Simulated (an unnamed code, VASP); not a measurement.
## SbBr: VASP beside the unnamed code

The input INCAR:

```
  PREC = Accurate
  ENCUT = 500
  EDIFF = 1E-7
  ISMEAR = 0
  SIGMA = 0.1
  LREAL = False
  LASPH = True
  NELM = 120
  ALGO = Normal
  ISIF = 3
  LWAVE = False
  LCHARG = False
  GGA = PE
  IBRION = 2
  NSW = 100
  EDIFFG = -0.01
  GGA_COMPAT = False
  NELMIN = 4
```

The input KPOINTS:

```
Automatic mesh
0
Gamma
  14 14 14
```

File POSCAR:

```
SbBr
1.0
    3.7703903361      0.0000000000      0.0000000000
    0.0000000000      3.7703903361      0.0000000000
    0.0000000000      0.0000000000      3.7703903361
Sb Br
1 1
Direct
    0.5000000000      0.5000000000      0.5000000000
    0.0000000000      0.0000000000      0.0000000000
```

Input for the unnamed code:

```yaml
crystal:
  lattice:
    - [3.7703903361, 0.0, 0.0]
    - [0.0, 3.7703903361, 0.0]
    - [0.0, 0.0, 3.7703903361]
  atoms:
    - { symbol: Sb, position: [0.5, 0.5, 0.5] }
    - { symbol: Br, position: [0.0, 0.0, 0.0] }
basis:
  ecutwfc: 420
kpoints:
  mp_grid: { grid: [14, 14, 14] }
hamiltonian:
  xc: pbe
scf:
  occupations: { method: gaussian, width: 0.1 }
output:
  forces: true
  stress: true
  eigenvalues: true
relax:
  adjacent_minimum: "off"
  f_tol: 0.01
  max_steps: 80
  cell: { stress_tol: 0.05 }
```

Alike in both runs: task relaxation of cell and atoms; functional PBE; k mesh 14 × 14 × 14; occupations gaussian, width 0.1 eV; no spin polarisation.

|  | VASP | unnamed code |
| --- | --- | --- |
| version | VASP 6.6.1 | unnamed code |
| potentials or method | VASP PAW PBE potentials, release 64 (Sb, Br) | scalar-relativistic, plane waves, PAW |
| plane-wave cutoff (eV) | 500 | 420 |
| valence electrons in the cell | 12 | 22 |

The unnamed code gave:

```
gap on the k mesh at the Fermi level, each at its own relaxed structure (eV)  : none
relaxed volume (Å³/atom)                                                      : 27.03
relaxed length of the cell vector where the two differ most in proportion (Å) : 3.781
```

Estimate VASP's values.

gap on the k mesh at the Fermi level, each at its own relaxed structure (eV): none; relaxed volume (Å³/atom): 26.95; relaxed length of the cell vector where the two differ most in proportion (Å): 3.777.

A gap of «none» marks a metal or a gap that the smearing closes. VASP's potentials hold 12 valence electrons a cell and the unnamed code's 22, so a difference there can come from the potentials and not from the codes.

Neither program's run includes spin-orbit coupling.

How long it took:

- unnamed code: 55 s of wall time on 1 thread of an AMD EPYC 7571, started by `dft run input.yaml --threads 1 --pin off --max-ram 2560MiB --backend cpu --events-out ev --progress --plain --runs-dir out`.

Each run was timed once on a host shared with other jobs, which can slow it. The unnamed code's time covers its whole relaxation, of 3 steps. The unnamed code was a development build. These times show the scale of the cost.
